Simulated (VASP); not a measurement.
# Mo in VASP: further runs

Runs on Mo. Level: PBE. Tasks: single point.

Everything below comes from runs of VASP 6.6.1. Logs are shortened: lines on timing, memory, paths and dates and some standing lists are left out, and cuts for length are marked.

## 1. The cell of the first run

The cell holds a slab with vacuum, 3 atoms: a = 4.470 Å, b = 4.470 Å, c = 17.825 Å, α = 90.00°, β = 90.00°, γ = 120.00°.

## 2. Single point, PBE

INCAR

```
SYSTEM = Mo
  ALGO = Normal
  DIPOL = 0.5 0.5 0.500
  EDIFF = 1E-6
  ENCUT = 520
  GGA = PE
  IDIPOL = 3
  ISIF = 2
  ISMEAR = -1
  LASPH = .TRUE.
  LCHARG = .TRUE.
  LDIPOL = .TRUE.
  LELF = .TRUE.
  LREAL = .FALSE.
  LVACPOTAV = .TRUE.
  LVHAR = .TRUE.
  LWAVE = .FALSE.
  NBANDS = 28
  NELM = 100
  PREC = Accurate
  SIGMA = 0.1
```

KPOINTS

```
k-points
0
G
  10 10 1
  0 0 0
```

POSCAR

```
Mo
1.0
    4.4701026544      0.0000000000      0.0000000000
   -2.2350513272      3.8712224563      0.0000000000
    0.0000000000      0.0000000000     17.8249000000
Mo
3
Direct
    0.1666666667      0.3333333333      0.4756513290
    0.5000000000      1.0000000000      0.5000000022
    0.8333333333      0.6666666667      0.5243486685
```

Potentials or basis: VASP PAW PBE potentials, release 64 (Mo_sv).

Started as:

```
cat potpaw_PBE.64/Mo_sv/POTCAR > POTCAR
mpirun -np 1 vasp_std > vasp.out
```

OUTCAR:

```text
SYSTEM = Mo
   EDIFF = 1E-6
   ENCUT = 520
   GGA = PE
   ISIF = 2
   ISMEAR = -1
   LASPH = .TRUE.
   LREAL = .FALSE.
   NELM = 100
   PREC = Accurate

 ion  position               nearest neighbor table
   1  0.167  0.333  0.476-   2 2.62   2 2.62   2 2.62   3 2.72   3 2.72   3 2.72
   2  0.500  0.000  0.500-   3 2.62   3 2.62   3 2.62   1 2.62   1 2.62   1 2.62
   3  0.833  0.667  0.524-   2 2.62   2 2.62   2 2.62   1 2.72   1 2.72   1 2.72

  LATTYP: Found a hexagonal cell.
 ALAT       =     4.4701026544
 C/A-ratio  =     3.9875818025

  Lattice vectors:

 A1 = (   4.4701026544,   0.0000000000,   0.0000000000)
 A2 = (  -2.2350513272,   3.8712224563,   0.0000000000)
 A3 = (   0.0000000000,   0.0000000000,  17.8249000000)

Analysis of symmetry for initial positions (statically):
=====================================================================
 Subroutine PRICEL returns:
 Original cell was already a primitive cell.

 Routine SETGRP: Setting up the symmetry group for a
 hexagonal supercell.

 Subroutine GETGRP returns: Found 12 space group operations
 (whereof  4 operations were pure point group operations)
 out of a pool of 24 trial point group operations.

The static configuration has the point symmetry C_2h.
 The point group associated with its full space group is D_3d.

Analysis of symmetry for dynamics (positions and initial velocities):
=====================================================================
 Subroutine PRICEL returns:
 Original cell was already a primitive cell.

 Routine SETGRP: Setting up the symmetry group for a
 hexagonal supercell.

 Subroutine GETGRP returns: Found 12 space group operations
 (whereof  4 operations were pure point group operations)
 out of a pool of 24 trial point group operations.

The dynamic configuration has the point symmetry C_2h.
 The point group associated with its full space group is D_3d.

 Subroutine INISYM returns: Found 12 space group operations
 (whereof  4 operations are pure point group operations),
 and found     1 'primitive' translations

----------------------------------------------------------------------------------------

                                     Primitive cell

  volume of cell :     308.4556

  direct lattice vectors                    reciprocal lattice vectors
     4.470102654  0.000000000  0.000000000     0.223708509  0.129158168  0.000000000
    -2.235051327  3.871222456  0.000000000     0.000000000  0.258316336  0.000000000
     0.000000000  0.000000000 17.824900000     0.000000000  0.000000000  0.056101297

[... 76 lines left out ...]
   EDIFFG = 0.1E-04   stopping-criterion for IOM
   NSW    =      0    number of steps for IOM
   IBRION =     -1    ionic relax: 0-MD 1-quasi-New 2-CG
   NFREE  =      0    steps in history (QN), initial steepest desc. (CG)
   ISIF   =      2    stress and relaxation
   ISYM   =      2    0-nonsym 1-usesym 2-fastsym
   POTIM  = 0.5000    time-step for ionic-motion
   TEBEG  =    0.0;   TEEND  =   0.0 temperature during run
   PSTRESS=    0.0 pullay stress
   NELECT =      42.0000    total number of electrons
   NUPDOWN=      -1.0000    fix difference up-down
   EMIN   =  10.00;   EMAX   =-10.00  energy-range for DOS
   EFERMI =   0.00;   METHOD = LEGACY
   ISMEAR =    -1;   SIGMA  =   0.10  broadening in eV -4-tet -1-fermi 0-gaus
   EFERMI_NEDOS =   21; number of points for ismear=-14 and -15
   IALGO  =     38    algorithm
   IMIX   =      4    mixing-type and parameters
     AMIX     =   0.40;   BMIX     =  1.00
     AMIX_MAG =   1.60;   BMIX_MAG =  1.00
  volume/ion in A,a.u.               =     102.82       693.85
  Fermi-wavevector in a.u.,A,eV,Ry     =   0.842223  1.591570  9.651147  0.709339
  Thomas-Fermi vector in A             =   1.956894
   LORBIT       =      0    0 simple, 1 ext, 2 COOP (PROOUT), +10 PAW based schemes
   GGA     = PE    functional components
   LHFCALC =     F    Hartree Fock is set to
   AEXX    =    0.0000 exact exchange contribution
   IVDW    =     0    specifies the selected vdW correction
   LEPSILON=     F    determine dielectric tensor
   LRPA    =     F    only Hartree local field effects (RPA)
 non-spin polarized calculation
  energy-cutoff  :      520.00
  volume of cell :      308.46
 maximum number of plane-waves:      8341
 NGX is ok and might be reduce to    36
   NGX = 17   NGY = 17   NGZ = 67

 number of electron      42.0000005 magnetization

 dipolmoment           0.000000      0.000000      0.000000 electrons x Angstroem

 Free energy of the ion-electron system (eV)
  ---------------------------------------------------
  ext. energy  EPLUGINS =         0.00000000
  ---------------------------------------------------
  free energy    TOTEN  =       -26.21315259 eV

  energy without entropy =      -26.08360390  energy(sigma->0) =      -26.14837825

 E-fermi :  -1.7551     XC(G=0):  -3.1507

 val. band max:       -1.7656612040   @ k =   0.2000   0.1000   0.0000
 cond. band min:      -1.7386651997   @ k =   0.3000   0.0000   0.0000
 fundamental gap:      0.0269960043
 Fermi energy:        -1.7551496118

 k-point     1 :       0.0000    0.0000    0.0000
  band No.  band energies     occupation
      1     -62.8287      2.00000
      2     -62.5658      2.00000
      3     -62.3481      2.00000
      4     -37.1163      2.00000
      5     -37.1163      2.00000
      6     -36.9889      2.00000
[... 423 lines left out ...]
     27       0.3832      0.00000
     28       1.0932      0.00000

------------------------ aborting loop because EDIFF is reached ----------------------------------------

  FORCE on cell =-STRESS in cart. coord.  units (eV):
  Direction    XX          YY          ZZ          XY          YZ          ZX
  --------------------------------------------------------------------------------------
  -------------------------------------------------------------------------------------
  Total       -4.5988345     -4.5988345     -0.0076581      0.0000000      0.0000000     -0.0000000
  in kB      -23.8872213    -23.8872213     -0.0397776      0.0000000      0.0000000     -0.0000000
  external PRESSURE =     -15.9380734 kB  Pullay stress =       0.0000000 kB

 VOLUME and BASIS-vectors are now :
 -----------------------------------------------------------------------------
  energy-cutoff  :      520.00
  volume of cell :      308.46
      direct lattice vectors                 reciprocal lattice vectors
     4.470102654  0.000000000  0.000000000     0.223708509  0.129158168  0.000000000
    -2.235051327  3.871222456  0.000000000     0.000000000  0.258316336  0.000000000
     0.000000000  0.000000000 17.824900000     0.000000000  0.000000000  0.056101297

 POSITION                                       TOTAL-FORCE (eV/Angst)
 -----------------------------------------------------------------------------------
      0.00000      1.29041      8.47844         0.000000     -0.000000     -0.013535
      2.23505      0.00000      8.91245         0.000000     -0.000000      0.000000
      2.23505      2.58081      9.34646        -0.000000      0.000000      0.013535
 -----------------------------------------------------------------------------------
    total drift:                                0.000001     -0.000000      0.000015

  FREE ENERGIE OF THE ION-ELECTRON SYSTEM (eV)
  ---------------------------------------------------
  free  energy   TOTEN  =       -26.2131525901 eV

  energy  without entropy=      -26.0836039007  energy(sigma->0) =      -26.14837825

 vacuum level on the upper side and lower side of the slab         2.641         2.641
```

It took 1.8 min on 1 thread of Intel Xeon 6975P-C (Granite Rapids), shared host; peak memory 0.46 GiB.

What came out:

```yaml
Free_energy: -26.2132 eV
Largest_force: 0.014 eV/Å
Band_gap_on_the_k_mesh: zero (band 21 reaches -1.40 eV, above the bottom of band 22 at -1.86 eV)
```

Forces in eV/Å, atoms in the order of the input:
```
Mo   0.000  0.000 -0.014
Mo   0.000  0.000  0.000
Mo   0.000  0.000  0.014
```

## 3. Single point, PBE

INCAR

```
ALGO = Normal
DIPOL = 0.5 0.5 0.500
EDIFF = 1E-6
ENCUT = 520
GGA = PE
IDIPOL = 3
ISIF = 2
ISMEAR = -1
LASPH = T
LCHARG = F
LDIPOL = T
LREAL = F
LWAVE = F
NBANDS = 28
NELM = 100
PREC = Accurate
SIGMA = 0.1
```

KPOINTS

```
k-points
0
Gamma
  10 10 1
```

POSCAR is that of step 2.

Potentials or basis: VASP PAW PBE potentials, release 64 (Mo_sv).

Started as:

```
cat potpaw_PBE.64/Mo_sv/POTCAR > POTCAR
mpirun -np 1 vasp_std > vasp.out
```

It took 99 s on 1 thread of Intel Xeon 6975P-C (Granite Rapids), shared host; peak memory 0.45 GiB.

It converged, with:

```
Free energy            : -26.2132 eV
Largest force          : 0.014 eV/Å
Band gap on the k mesh : zero (band 21 reaches -1.40 eV, above the bottom of band 22 at -1.86 eV)
```

Forces in eV/Å, atoms in the order of the input:
```
Mo   0.000  0.000 -0.014
Mo   0.000  0.000  0.000
Mo   0.000  0.000  0.014
```

Levels at points of the mesh, in eV from the Fermi level:
```tsv
k point	band 18	band 19	band 20	band 21	band 22	band 23	band 24	band 25
(0.00, 0.00, 0.00)	-1.39	-1.02	-0.87	-0.87	0.68	0.68	0.70	1.18
(0.50, 0.00, 0.00)	-1.81	-1.49	-1.34	-0.45	0.43	0.50	0.78	1.62
```

## 4. Single point, PBE

INCAR

```
  ALGO = Normal
  EDIFF = 1E-6
  ENCUT = 520
  GGA = PE
  ISIF = 2
  ISMEAR = -1
  LASPH = T
  LCHARG = F
  LREAL = F
  LWAVE = F
  NBANDS = 28
  NELM = 100
  PREC = Accurate
  SIGMA = 0.1
```

KPOINTS is that of step 3.

POSCAR is that of step 3.

Potentials or basis: VASP PAW PBE potentials, release 64 (Mo_sv).

Started as:

```
cat potpaw_PBE.64/Mo_sv/POTCAR > POTCAR
mpirun -np 1 vasp_std > vasp.out
```

OUTCAR:

```text
EDIFF = 1E-6
   ENCUT = 520
   GGA = PE
   ISIF = 2
   ISMEAR = -1
   LASPH = T
   LREAL = F
   NELM = 100
   PREC = Accurate

 ion  position               nearest neighbor table
   1  0.167  0.333  0.476-   2 2.62   2 2.62   2 2.62   3 2.72   3 2.72   3 2.72
   2  0.500  0.000  0.500-   3 2.62   3 2.62   3 2.62   1 2.62   1 2.62   1 2.62
   3  0.833  0.667  0.524-   2 2.62   2 2.62   2 2.62   1 2.72   1 2.72   1 2.72

  LATTYP: Found a hexagonal cell.
 ALAT       =     4.4701026544
 C/A-ratio  =     3.9875818025
[... 616 lines left out ...]

  FORCE on cell =-STRESS in cart. coord.  units (eV):
  Direction    XX          YY          ZZ          XY          YZ          ZX
  --------------------------------------------------------------------------------------
  -------------------------------------------------------------------------------------
  Total       -4.5988345     -4.5988345     -0.0076581      0.0000000      0.0000000     -0.0000000
  in kB      -23.8872213    -23.8872213     -0.0397778      0.0000000      0.0000000     -0.0000000
  external PRESSURE =     -15.9380735 kB  Pullay stress =       0.0000000 kB

 VOLUME and BASIS-vectors are now :
 -----------------------------------------------------------------------------
  energy-cutoff  :      520.00
  volume of cell :      308.46
      direct lattice vectors                 reciprocal lattice vectors
     4.470102654  0.000000000  0.000000000     0.223708509  0.129158168  0.000000000
    -2.235051327  3.871222456  0.000000000     0.000000000  0.258316336  0.000000000
     0.000000000  0.000000000 17.824900000     0.000000000  0.000000000  0.056101297

 POSITION                                       TOTAL-FORCE (eV/Angst)
 -----------------------------------------------------------------------------------
      0.00000      1.29041      8.47844         0.000000     -0.000000     -0.013535
      2.23505      0.00000      8.91245        -0.000000     -0.000000      0.000000
      2.23505      2.58081      9.34646        -0.000000      0.000000      0.013535
 -----------------------------------------------------------------------------------
    total drift:                                0.000001     -0.000000      0.000014

  FREE ENERGIE OF THE ION-ELECTRON SYSTEM (eV)
  ---------------------------------------------------
  free  energy   TOTEN  =       -26.2131525903 eV

  energy  without entropy=      -26.0836039008  energy(sigma->0) =      -26.14837825
```

stdout:

```text
POSCAR found type information on POSCAR Mo
 POSCAR found :  1 types and       3 ions
 scaLAPACK will be used
 LDA part: xc-table for (Slater+PW92), standard interpolation
 POSCAR, INCAR and KPOINTS ok, starting setup
 FFT: planning ... GRIDC
 FFT: planning ... GRID_SOFT
 FFT: planning ... GRID
 WAVECAR not read
 entering main loop
```

It took 87 s on 1 thread of Intel Xeon 6975P-C (Granite Rapids), shared host; peak memory 0.45 GiB.

Results:

| Quantity | Value |
| --- | --- |
| Free energy | -26.2132 eV |
| Largest force | 0.014 eV/Å |
| Band gap on the k mesh | zero (band 21 reaches -1.40 eV, above the bottom of band 22 at -1.86 eV) |

Forces on the atoms (eV/Å):
```
Mo   0.000  0.000 -0.014
Mo   0.000  0.000  0.000
Mo   0.000  0.000  0.014
```
